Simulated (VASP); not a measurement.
# ZrS2 (r_r1.a) in VASP: single point with r2SCAN+rVV10

Aim: the single point of ZrS2 (r_r1.a) with r2SCAN+rVV10.

Everything below comes from runs of VASP 6.6.1. Logs are shortened: lines on timing, memory, paths and dates and some standing lists are left out, and cuts for length are marked.

### Step 1. The cell of the first run

The cell holds a slab with vacuum, 3 atoms: a = 3.619 Å, b = 3.619 Å, c = 22.500 Å, α = 90.00°, β = 90.00°, γ = 120.00°.

### Step 2. Single point, r2SCAN+rVV10

Contents of POSCAR:

```
ZrS2
1.0
    3.6188152177      0.0000000000      0.0000000000
   -1.8094076088      3.1339859101      0.0000000000
    0.0000000000      0.0000000000     22.5000000000
S Zr
2 1
Direct
    0.3333333333      0.6666666667      0.3320645866
    0.6666666667      0.3333333333      0.4626746733
    0.0000000000      0.0000000000      0.3972409892
```

Contents of INCAR.step1:

```
SYSTEM = ZrS2
  PREC = Accurate
  ENCUT = 440
  ISMEAR = 0
  SIGMA = 0.04
  LREAL = .False.
  LASPH = .True.
  NELM = 120
  LDIPOL = .True.
  IDIPOL = 3
  DIPOL = 0.5 0.5 0.397
  NBANDS = 19
  GGA = PE
  ALGO = Normal
  EDIFF = 1E-5
  LWAVE = .True.
  LCHARG = .False.
  GGA_COMPAT = .False.
  NELMDL = -8
```

Contents of INCAR.step2:

```
SYSTEM = ZrS2
  PREC = Accurate
  ENCUT = 440
  EDIFF = 1E-6
  ISMEAR = 0
  SIGMA = 0.04
  LREAL = .False.
  LASPH = .True.
  NELM = 120
  ALGO = Normal
  ISIF = 2
  LWAVE = .False.
  LCHARG = .True.
  LDIPOL = .True.
  IDIPOL = 3
  DIPOL = 0.5 0.5 0.397
  METAGGA = R2SCAN
  LMIXTAU = .True.
  LUSE_VDW = .True.
  IVDW_NL = 2
  BPARAM = 11.95
  CPARAM = 0.0093
  LELF = .True.
  LVHAR = .True.
  LVACPOTAV = .True.
  NBANDS = 19
  ISTART = 1
  GGA_COMPAT = .False.
```

Contents of KPOINTS:

```
Automatic mesh
0
Gamma
  12 12 1
  0 0 0
```

Potentials or basis: VASP PAW PBE potentials, release 64 (S, Zr_sv).

Launch:

```bash
cat potpaw_PBE.64/S/POTCAR potpaw_PBE.64/Zr_sv/POTCAR > POTCAR
cp INCAR.step1 INCAR
mpirun -np 1 vasp_std > vasp.out
cp INCAR.step2 INCAR
mpirun -np 1 vasp_std > vasp.out
```

OUTCAR:

```text
SYSTEM = ZrS2
   PREC = Accurate
   ENCUT = 440
   EDIFF = 1E-6
   ISMEAR = 0
   LREAL = .False.
   LASPH = .True.
   NELM = 120
   ISIF = 2
   METAGGA = R2SCAN
   IVDW_NL = 2
   BPARAM = 11.95
   ISTART = 1

 ion  position               nearest neighbor table
   1  0.333  0.667  0.332-   3 2.55   3 2.55   3 2.55
   2  0.667  0.333  0.463-   3 2.56   3 2.56   3 2.56
   3  0.000  0.000  0.397-   1 2.55   1 2.55   1 2.55   2 2.56   2 2.56   2 2.56

  LATTYP: Found a hexagonal cell.
 ALAT       =     3.6188152177
 C/A-ratio  =     6.2175045274

  Lattice vectors:

 A1 = (   3.6188152177,   0.0000000000,   0.0000000000)
 A2 = (  -1.8094076088,   3.1339859101,   0.0000000000)
 A3 = (   0.0000000000,   0.0000000000,  22.5000000000)

Analysis of symmetry for initial positions (statically):
=====================================================================
 Subroutine PRICEL returns:
 Original cell was already a primitive cell.

 Routine SETGRP: Setting up the symmetry group for a
 hexagonal supercell.

 Subroutine GETGRP returns: Found  6 space group operations
 (whereof  6 operations were pure point group operations)
 out of a pool of 24 trial point group operations.

The static configuration has the point symmetry C_3v.

Analysis of symmetry for dynamics (positions and initial velocities):
=====================================================================
 Subroutine PRICEL returns:
 Original cell was already a primitive cell.

 Routine SETGRP: Setting up the symmetry group for a
 hexagonal supercell.

 Subroutine GETGRP returns: Found  6 space group operations
 (whereof  6 operations were pure point group operations)
 out of a pool of 24 trial point group operations.

The dynamic configuration has the point symmetry C_3v.

 Subroutine INISYM returns: Found  6 space group operations
 (whereof  6 operations are pure point group operations),
 and found     1 'primitive' translations

----------------------------------------------------------------------------------------

                                     Primitive cell

  volume of cell :     255.1796

  direct lattice vectors                    reciprocal lattice vectors
     3.618815218  0.000000000  0.000000000     0.276333535  0.159541241  0.000000000
    -1.809407609  3.133985910  0.000000000     0.000000000  0.319082481  0.000000000
     0.000000000  0.000000000 22.500000000     0.000000000  0.000000000  0.044444444

  length of vectors
     3.618815218  3.618815218 22.500000000     0.319082481  0.319082481  0.044444444

  position of ions in fractional coordinates (direct lattice)
     0.333333333  0.666666667  0.332064587
     0.666666667  0.333333333  0.462674673
     0.000000000  0.000000000  0.397240989

  ion indices of the primitive-cell ions
   primitive index   ion index
                 1           1
                 2           2
                 3           3

----------------------------------------------------------------------------------------

 KPOINTS: Automatic mesh

Automatic generation of k-mesh.
 Grid dimensions read from file:
 generate k-points for:   12   12    1

 Generating k-lattice:

  Cartesian coordinates                     Fractional coordinates (reciprocal lattice)
     0.023027795  0.013295103  0.000000000     0.083333333 -0.000000000  0.000000000
     0.000000000  0.026590207  0.000000000     0.000000000  0.083333333  0.000000000
     0.000000000  0.000000000  0.044444444     0.000000000  0.000000000  1.000000000

  Length of vectors
     0.026590207  0.026590207  0.044444444

  Shift w.r.t. Gamma in fractional coordinates (k-lattice)
     0.000000000  0.000000000  0.000000000

 Subroutine IBZKPT returns following result:
 ===========================================

 Found     19 irreducible k-points:

 Following reciprocal coordinates:
            Coordinates               Weight
  0.000000  0.000000  0.000000      1.000000
  0.083333 -0.000000  0.000000      6.000000
  0.166667 -0.000000  0.000000      6.000000
  0.250000 -0.000000  0.000000      6.000000
  0.333333  0.000000  0.000000      6.000000
  0.416667 -0.000000  0.000000      6.000000
[... 11 lines left out ...]
  0.333333  0.250000  0.000000     12.000000
  0.333333  0.333333  0.000000      2.000000
   k-points           NKPTS =     19   k-points in BZ     NKDIM =     19   number of bands    NBANDS=     19
   number of dos      NEDOS =    301   number of ions     NIONS =      3
   total plane-waves  NPLWV = 125440
   dimension x,y,z NGX =    28 NGY =   28 NGZ =  160
   dimension x,y,z NGXF=    56 NGYF=   56 NGZF=  320
   ions per type =               2   1
   NGX,Y,Z   is equivalent  to a cutoff of  12.86, 12.86, 11.82 a.u.
   NGXF,Y,Z  is equivalent  to a cutoff of  25.73, 25.73, 23.64 a.u.
 SYSTEM =  ZrS2
   PREC   = accura    normal or accurate (medium, high low for compatibility)
   ISTART =      1    job   : 0-new  1-cont  2-samecut
   ICHARG =      0    charge: 1-file 2-atom 10-const
   ISPIN  =      1    spin polarized calculation?
   LNONCOLLINEAR =      F non collinear calculations
   LSORBIT =      F    spin-orbit coupling
   LASPH  =      T    aspherical Exc in radial PAW
   ENCUT  =  440.0 eV  32.34 Ry    5.69 a.u.   6.19  6.19 38.48*2*pi/ulx,y,z
   NELM   =    120;   NELMIN=  2; NELMDL=  0     # of ELM steps
   EDIFF  = 0.1E-05   stopping-criterion for ELM
   LREAL  =      F    real-space projection
   EDIFFG = 0.1E-04   stopping-criterion for IOM
   NSW    =      0    number of steps for IOM
   IBRION =     -1    ionic relax: 0-MD 1-quasi-New 2-CG
   NFREE  =      0    steps in history (QN), initial steepest desc. (CG)
   ISIF   =      2    stress and relaxation
   ISYM   =      2    0-nonsym 1-usesym 2-fastsym
   POTIM  = 0.5000    time-step for ionic-motion
   TEBEG  =    0.0;   TEEND  =   0.0 temperature during run
   PSTRESS=    0.0 pullay stress
   NELECT =      24.0000    total number of electrons
   NUPDOWN=      -1.0000    fix difference up-down
   EMIN   =  10.00;   EMAX   =-10.00  energy-range for DOS
   EFERMI =   0.00;   METHOD = LEGACY
   ISMEAR =     0;   SIGMA  =   0.04  broadening in eV -4-tet -1-fermi 0-gaus
   EFERMI_NEDOS =   21; number of points for ismear=-14 and -15
   IALGO  =     38    algorithm
   IMIX   =      4    mixing-type and parameters
     AMIX     =   0.40;   BMIX     =  1.00
     AMIX_MAG =   1.60;   BMIX_MAG =  1.00
  volume/ion in A,a.u.               =      85.06       574.01
  Fermi-wavevector in a.u.,A,eV,Ry     =   0.744498  1.406896  7.541390  0.554277
  Thomas-Fermi vector in A             =   1.839863
   LORBIT       =      0    0 simple, 1 ext, 2 COOP (PROOUT), +10 PAW based schemes
   METAGGA = R2SCAN    functional components
   LHFCALC =     F    Hartree Fock is set to
   AEXX    =    0.0000 exact exchange contribution
   IVDW_NL    =     2    kernel type
   BPARAM     =11.9500
   IVDW    =     0    specifies the selected vdW correction
   LEPSILON=     F    determine dielectric tensor
   LRPA    =     F    only Hartree local field effects (RPA)
 non-spin polarized calculation
 Gauss-broadening in eV      SIGMA  =   0.04
  energy-cutoff  :      440.00
  volume of cell :      255.18
 maximum number of plane-waves:      5376
 NGX is ok and might be reduce to    28
   NGX = 13   NGY = 13   NGZ = 77

 number of electron      24.0000002 magnetization

 dipolmoment           0.000000      0.000000      0.001257 electrons x Angstroem

 Free energy of the ion-electron system (eV)
  ---------------------------------------------------
  ext. energy  EPLUGINS =         0.00000000
  ---------------------------------------------------
  free energy    TOTEN  =       -43.41662277 eV

  energy without entropy =      -43.41662277  energy(sigma->0) =      -43.41662277

 E-fermi :  -3.4690     XC(G=0):  -2.9540

 val. band max:       -3.7349928600   @ k =   0.0000   0.0000   0.0000
 cond. band min:      -2.4106131925   @ k =   0.5000  -0.0000   0.0000
 fundamental gap:      1.3243796676
 Fermi energy:        -3.4690388088

 k-point     1 :       0.0000    0.0000    0.0000
  band No.  band energies     occupation
      1     -54.2105      2.00000
      2     -31.5835      2.00000
      3     -31.4117      2.00000
      4     -31.4117      2.00000
      5     -16.7967      2.00000
      6     -15.5943      2.00000
[... 11 lines left out ...]
     18       2.5678      0.00000
     19       2.8803      0.00000

 k-point     2 :       0.0833   -0.0000    0.0000
  band No.  band energies     occupation
      1     -54.2088      2.00000
      2     -31.5787      2.00000
      3     -31.4331      2.00000
      4     -31.4162      2.00000
      5     -16.7193      2.00000
      6     -15.6048      2.00000
[... 11 lines left out ...]
     18       2.7514      0.00000
     19       3.0385      0.00000

 k-point     3 :       0.1667   -0.0000    0.0000
  band No.  band energies     occupation
      1     -54.2044      2.00000
      2     -31.5655      2.00000
      3     -31.4911      2.00000
      4     -31.4286      2.00000
      5     -16.5045      2.00000
      6     -15.6318      2.00000
[... 11 lines left out ...]
     18       3.1807      0.00000
     19       3.4167      0.00000

 k-point     4 :       0.2500   -0.0000    0.0000
  band No.  band energies     occupation
      1     -54.1984      2.00000
      2     -31.5716      2.00000
      3     -31.5449      2.00000
      4     -31.4454      2.00000
      5     -16.2104      2.00000
      6     -15.6536      2.00000
[... 297 lines left out ...]
     18       5.0422      0.00000
     19       5.1051      0.00000

 k-point    18 :       0.3333    0.2500    0.0000
  band No.  band energies     occupation
      1     -54.1841      2.00000
      2     -31.6641      2.00000
      3     -31.5731      2.00000
      4     -31.5033      2.00000
      5     -15.6557      2.00000
      6     -15.4765      2.00000
[... 11 lines left out ...]
     18       5.1177      0.00000
     19       5.4124      0.00000

 k-point    19 :       0.3333    0.3333    0.0000
  band No.  band energies     occupation
      1     -54.1833      2.00000
      2     -31.6253      2.00000
      3     -31.6246      2.00000
      4     -31.5011      2.00000
      5     -15.5560      2.00000
      6     -15.5338      2.00000
[... 11 lines left out ...]
     18       5.5127      0.00000
     19       6.0585      0.00000

------------------------ aborting loop because EDIFF is reached ----------------------------------------

 vacuum level on the upper side and lower side of the slab       (xc-potential included)         0.040         0.027

  FORCE on cell =-STRESS in cart. coord.  units (eV):
  Direction    XX          YY          ZZ          XY          YZ          ZX
  --------------------------------------------------------------------------------------
  -------------------------------------------------------------------------------------
  Total        1.1830361      1.1830361     -0.0515750      0.0000000     -0.0000000      0.0000000
  in kB        7.4278410      7.4278410     -0.3238202      0.0000000     -0.0000000      0.0000000
  external PRESSURE =       4.8439540 kB  Pullay stress =       0.0000000 kB

 VOLUME and BASIS-vectors are now :
 -----------------------------------------------------------------------------
  energy-cutoff  :      440.00
  volume of cell :      255.18
      direct lattice vectors                 reciprocal lattice vectors
     3.618815218  0.000000000  0.000000000     0.276333535  0.159541241  0.000000000
    -1.809407609  3.133985910  0.000000000     0.000000000  0.319082481  0.000000000
     0.000000000  0.000000000 22.500000000     0.000000000  0.000000000  0.044444444

 POSITION                                       TOTAL-FORCE (eV/Angst)
 -----------------------------------------------------------------------------------
     -0.00000      2.08932      7.47145        -0.000000      0.000000     -0.017722
      1.80941      1.04466     10.41018        -0.000000     -0.000000     -0.035202
      0.00000      0.00000      8.93792         0.000000     -0.000000      0.052924
 -----------------------------------------------------------------------------------
    total drift:                               -0.000000      0.000000     -0.000212

  FREE ENERGIE OF THE ION-ELECTRON SYSTEM (eV)
  ---------------------------------------------------
  free  energy   TOTEN  =       -43.4166227658 eV

  energy  without entropy=      -43.4166227658  energy(sigma->0) =      -43.41662277

 vacuum level on the upper side and lower side of the slab         2.946         2.926
```

Run time: 12 min. Hardware: 1 thread of Intel Xeon Platinum 8375C at 2.90GHz (Ice Lake), shared host; peak memory 0.83 GiB.

What came out:

```yaml
Free_energy: -43.4166 eV
Largest_force: 0.053 eV/Å
Band_gap_on_the_k_mesh: 1.32 eV, indirect (least direct gap 2.00 eV)
Ionisation_potential_of_the_upper_face: 6.68 eV
```

Forces on the atoms (eV/Å):
```
S    0.000  0.000 -0.018
S    0.000  0.000 -0.035
Zr   0.000  0.000  0.053
```

Caveat: the PAW data sets were made with another functional, which shifts forces and pressure a little.
